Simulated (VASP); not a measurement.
# CdH6 (Pm-3m) in VASP: relaxation of cell and atoms with PBE

Aim: the relaxation of cell and atoms of CdH6 with PBE.

Everything below comes from runs of VASP 6.6.1. Logs are shortened: lines on timing, memory, paths and dates and some standing lists are left out, and cuts for length are marked.

### 1 The cell of the first run

The structure is cubic, space group Pm-3m (No. 221). The conventional cell has a = 5.309 Å, b = 5.309 Å, c = 5.309 Å, α = 90.00°, β = 90.00°, γ = 90.00°. Within 5.0 Å of Cd (site symmetry m-3m) lie 24 H at 3.77 Å. H (site symmetry 4mm) has 1 H at 0.75 Å within 1.0 Å.

### 2 Relaxation of cell and atoms, PBE

File INCAR:

```
PREC = Accurate
ENCUT = 500
EDIFF = 1E-7
ISMEAR = 0
SIGMA = 0.02
LREAL = F
LASPH = T
NELM = 120
ALGO = Normal
ISIF = 3
LWAVE = F
LCHARG = F
GGA = PE
IBRION = 2
NSW = 100
EDIFFG = -0.01
ISYM = 0
GGA_COMPAT = F
NELMIN = 4
```

File KPOINTS:

```
Automatic mesh
0
Gamma
  4 4 4
```

File POSCAR:

```
CdH6
1.0
    5.3094513665      0.0000000000      0.0000000000
    0.0000000000      5.3094513665      0.0000000000
    0.0000000000      0.0000000000      5.3094513665
Cd H
1 6
Direct
    0.0000000000      0.0000000000      0.0000000000
    0.9293609841      0.5000000000      0.5000000000
    0.0706390159      0.5000000000      0.5000000000
    0.5000000000      0.5000000000      0.9293609841
    0.5000000000      0.5000000000      0.0706390159
    0.5000000000      0.0706390159      0.5000000000
    0.5000000000      0.9293609841      0.5000000000
```

Potentials or basis: VASP PAW PBE potentials, release 64 (Cd, H).

On the command line:

```sh
cat potpaw_PBE.64/Cd/POTCAR potpaw_PBE.64/H/POTCAR > POTCAR
mpirun -np 1 vasp_std > vasp.out
```

OUTCAR:

```text
PREC = Accurate
   ENCUT = 500
   EDIFF = 1E-7
   ISMEAR = 0
   LREAL = F
   LASPH = T
   NELM = 120
   ISIF = 3
   GGA = PE
   IBRION = 2
   NSW = 100
   EDIFFG = -0.01
   ISYM = 0
   NELMIN = 4

 ion  position               nearest neighbor table
   1  0.000  0.000  0.000-
   2  0.929  0.500  0.500-   3 0.75
   3  0.071  0.500  0.500-   2 0.75
   4  0.500  0.500  0.929-   5 0.75
   5  0.500  0.500  0.071-   4 0.75
   6  0.500  0.071  0.500-   7 0.75
   7  0.500  0.929  0.500-   6 0.75

IMPORTANT INFORMATION: All symmetrisations will be switched off!
NOSYMM: (Re-)initialisation of all symmetry stuff for point group C_1.

----------------------------------------------------------------------------------------

                                     Primitive cell

  volume of cell :     149.6749

  direct lattice vectors                    reciprocal lattice vectors
     5.309451367  0.000000000  0.000000000     0.188343377  0.000000000  0.000000000
     0.000000000  5.309451367  0.000000000     0.000000000  0.188343377  0.000000000
     0.000000000  0.000000000  5.309451367     0.000000000  0.000000000  0.188343377

  length of vectors
     5.309451367  5.309451367  5.309451367     0.188343377  0.188343377  0.188343377

  position of ions in fractional coordinates (direct lattice)
     0.000000000  0.000000000  0.000000000
     0.929360984  0.500000000  0.500000000
     0.070639016  0.500000000  0.500000000
     0.500000000  0.500000000  0.929360984
     0.500000000  0.500000000  0.070639016
     0.500000000  0.070639016  0.500000000
     0.500000000  0.929360984  0.500000000

  ion indices of the primitive-cell ions
   primitive index   ion index
                 1           1
                 2           2
                 3           3
                 4           4
                 5           5
                 6           6
                 7           7

----------------------------------------------------------------------------------------

 KPOINTS: Automatic mesh

Automatic generation of k-mesh.
 Grid dimensions read from file:
 generate k-points for:    4    4    4

 Generating k-lattice:
[... 90 lines left out ...]
   IVDW    =     0    specifies the selected vdW correction
   LEPSILON=     F    determine dielectric tensor
   LRPA    =     F    only Hartree local field effects (RPA)
 conjugate gradient relaxation of ions
 non-spin polarized calculation
 Gauss-broadening in eV      SIGMA  =   0.02
  energy-cutoff  :      500.00
  volume of cell :      149.67
 maximum number of plane-waves:      3840
 NGX is ok and might be reduce to    40

--------------------------------------- Ionic step        1  -------------------------------------------

 number of electron      18.0000000 magnetization

 Free energy of the ion-electron system (eV)
  ---------------------------------------------------
  ext. energy  EPLUGINS =         0.00000000
  ---------------------------------------------------
  free energy    TOTEN  =       -20.32309285 eV

  energy without entropy =      -20.32309285  energy(sigma->0) =      -20.32309285

------------------------ aborting loop because EDIFF is reached ----------------------------------------

  FORCE on cell =-STRESS in cart. coord.  units (eV):
  Direction    XX          YY          ZZ          XY          YZ          ZX
  --------------------------------------------------------------------------------------
  -------------------------------------------------------------------------------------
  Total        0.1920237      0.1920249      0.1920276      0.0000002     -0.0000001      0.0000001
  in kB        2.0554956      2.0555081      2.0555367      0.0000023     -0.0000008      0.0000014
  external PRESSURE =       2.0555135 kB  Pullay stress =       0.0000000 kB
[... 104 lines left out ...]
  FREE ENERGIE OF THE ION-ELECTRON SYSTEM (eV)
  ---------------------------------------------------
  free  energy   TOTEN  =       -20.3258496472 eV

  energy  without entropy=      -20.3258496472  energy(sigma->0) =      -20.32584965

[... ionic steps 4 to 7 ...]

--------------------------------------- Ionic step        8  -------------------------------------------

 number of electron      17.9999988 magnetization

------------------------ aborting loop because EDIFF is reached ----------------------------------------
[... 77 lines left out ...]
--------------------------------------- Ionic step       10  -------------------------------------------

 number of electron      17.9999992 magnetization

 Free energy of the ion-electron system (eV)
  ---------------------------------------------------
  ext. energy  EPLUGINS =         0.00000000
  ---------------------------------------------------
  free energy    TOTEN  =       -20.33412258 eV

  energy without entropy =      -20.33412258  energy(sigma->0) =      -20.33412258

 E-fermi :  -3.5858     XC(G=0):  -5.1157

 val. band max:       -3.6730995691   @ k =   0.5000   0.5000   0.5000
 cond. band min:      -0.1847470083   @ k =   0.5000   0.5000   0.5000
 fundamental gap:      3.4883525608
 Fermi energy:        -3.5858314926

 k-point     1 :       0.0000    0.0000    0.0000
  band No.  band energies     occupation
      1     -10.0635      2.00000
      2     -10.0635      2.00000
      3     -10.0499      2.00000
      4     -10.0499      2.00000
      5     -10.0499      2.00000
      6      -9.4462      2.00000
      7      -8.7880      2.00000
      8      -8.7880      2.00000
      9      -3.9319      2.00000
     10       0.6442      0.00000
     11       0.6442      0.00000
     12       0.6442      0.00000
     13       3.6924      0.00000
[... 354 lines left out ...]
  band No.  band energies     occupation
      1     -10.0569      2.00000
      2     -10.0569      2.00000
      3     -10.0569      2.00000
      4     -10.0517      2.00000
      5     -10.0517      2.00000
      6      -9.2078      2.00000
      7      -8.8829      2.00000
      8      -8.8829      2.00000
      9      -3.9535      2.00000
     10       0.4309      0.00000
     11       0.4309      0.00000
     12       0.6417      0.00000
     13       1.3683      0.00000

 [... further k-points ...]

------------------------ aborting loop because EDIFF is reached ----------------------------------------

  FORCE on cell =-STRESS in cart. coord.  units (eV):
  Direction    XX          YY          ZZ          XY          YZ          ZX
  --------------------------------------------------------------------------------------
  -------------------------------------------------------------------------------------
  Total        0.0372038      0.0372065      0.0372028     -0.0000001     -0.0000000     -0.0000001
  in kB        0.3629053      0.3629325      0.3628964     -0.0000005     -0.0000001     -0.0000008
  external PRESSURE =       0.3629114 kB  Pullay stress =       0.0000000 kB
[... 22 lines left out ...]
  FREE ENERGIE OF THE ION-ELECTRON SYSTEM (eV)
  ---------------------------------------------------
  free  energy   TOTEN  =       -20.3341225752 eV

  energy  without entropy=      -20.3341225752  energy(sigma->0) =      -20.33412258

 reached required accuracy - stopping structural energy minimisation
```

OSZICAR:

```text
N       E                     dE             d eps       ncg     rms          rms(c)
DAV:   1     0.726512176641E+02    0.72651E+02   -0.69784E+03   936   0.104E+03
DAV:   2    -0.177251157201E+02   -0.90376E+02   -0.87442E+02   996   0.236E+02
DAV:   3    -0.222625601636E+02   -0.45374E+01   -0.45249E+01  1126   0.605E+01
DAV:   4    -0.222833087688E+02   -0.20749E-01   -0.20746E-01  1036   0.396E+00
[... 87 lines left out ...]
DAV:   4    -0.203341544248E+02    0.18407E-02   -0.17243E-03   936   0.280E-01    0.672E-02
DAV:   5    -0.203341273411E+02    0.27084E-04   -0.68744E-05   951   0.643E-02    0.200E-02
DAV:   6    -0.203341223793E+02    0.49617E-05   -0.17640E-05  1001   0.367E-02    0.468E-03
DAV:   7    -0.203341226398E+02   -0.26049E-06   -0.21135E-06   936   0.119E-02    0.127E-03
DAV:   8    -0.203341225752E+02    0.64590E-07   -0.10155E-07   678   0.212E-03
  10 F= -.20334123E+02 E0= -.20334123E+02  d E =-.656135E-02
```

It took 6 min on 1 thread of Intel Xeon 8481C, shared host; peak memory 0.28 GiB.

What came out:

| Item | Value |
| --- | --- |
| Free energy | -20.3341 eV |
| Relaxed volume | 23.46 Å³/atom |
| Relaxed cell | a = 5.476 Å, b = 5.476 Å, c = 5.476 Å, α = 90.00°, β = 90.00°, γ = 90.00° |
| Space group after relaxing (to 0.1 Å) | Pm-3m (No. 221) |
| Energy gained by relaxing | 1.6 meV/atom |
| Ionic steps | 10 |
| Pressure after relaxing | 0.0 GPa |
| Largest force after relaxing | 0.010 eV/Å |
| Band gap on the k mesh | 3.49 eV |

Forces in eV/Å, atoms in the order of the input:
```
Cd   0.000  0.000  0.000
H   -0.010  0.000  0.000
H    0.010  0.000  0.000
H    0.000  0.000 -0.010
H    0.000  0.000  0.010
H    0.000  0.010  0.000
H    0.000 -0.010  0.000
```

The path:
| step | energy change (eV) | largest force (eV/Å) | pressure (GPa) | volume (Å³) |
| --- | --- | --- | --- | --- |
| 1 | 0.0000 | 0.0172 | 0.21 | 149.67 |
| 2 | -0.0008 | 0.0063 | 0.21 | 150.27 |
| 3 | -0.0028 | 0.0781 | 0.24 | 152.06 |
| 4 | -0.0045 | 0.2274 | 0.31 | 155.70 |
| 5 | -0.0046 | 0.2250 | 0.30 | 155.79 |
| 6 | -0.0049 | 0.2178 | 0.30 | 156.05 |
| 7 | -0.0056 | 0.2035 | 0.28 | 156.59 |
| 8 | -0.0069 | 0.1750 | 0.24 | 157.67 |
| 9 | -0.0089 | 0.1188 | 0.17 | 159.84 |
| 10 | -0.0110 | 0.0095 | 0.04 | 164.25 |

Final structure:
```cif
data_structure
_symmetry_space_group_name_H-M 'P 1'
_symmetry_Int_Tables_number 1
_cell_length_a 5.4765
_cell_length_b 5.4765
_cell_length_c 5.4765
_cell_angle_alpha 90.000
_cell_angle_beta 90.000
_cell_angle_gamma 90.000
_cell_volume 164.25
loop_
_atom_site_label
_atom_site_type_symbol
_atom_site_fract_x
_atom_site_fract_y
_atom_site_fract_z
_atom_site_occupancy
Cd1 Cd 0.00000 0.00000 0.00000 1
H1 H 0.93156 0.50000 0.50000 1
H2 H 0.06844 0.50000 0.50000 1
H3 H 0.50000 0.50000 0.93156 1
H4 H 0.50000 0.50000 0.06844 1
H5 H 0.50000 0.06844 0.50000 1
H6 H 0.50000 0.93156 0.50000 1
```

Levels at points of the mesh, in eV from the valence-band top:
```tsv
k point	band 7	band 8	band 9	band 10	band 11	band 12
(0.00, 0.00, 0.00)	-5.11	-5.11	-0.26	4.32	4.32	4.32
(0.50, 0.00, 0.00)	-5.34	-5.12	-0.35	4.05	5.10	5.10
(0.00, 0.50, 0.00)	-5.34	-5.12	-0.35	4.05	5.10	5.10
(0.00, 0.00, 0.50)	-5.34	-5.12	-0.35	4.05	5.10	5.10
(0.50, 0.50, 0.00)	-5.32	-5.30	-0.29	3.88	3.88	4.33
(0.00, 0.50, 0.50)	-5.32	-5.30	-0.29	3.88	3.88	4.33
(0.50, 0.00, 0.50)	-5.32	-5.30	-0.29	3.88	3.88	4.33
(0.50, 0.50, 0.50)	-5.28	-5.28	0.00	3.49	3.49	3.49
```

A k mesh can miss the band edges.
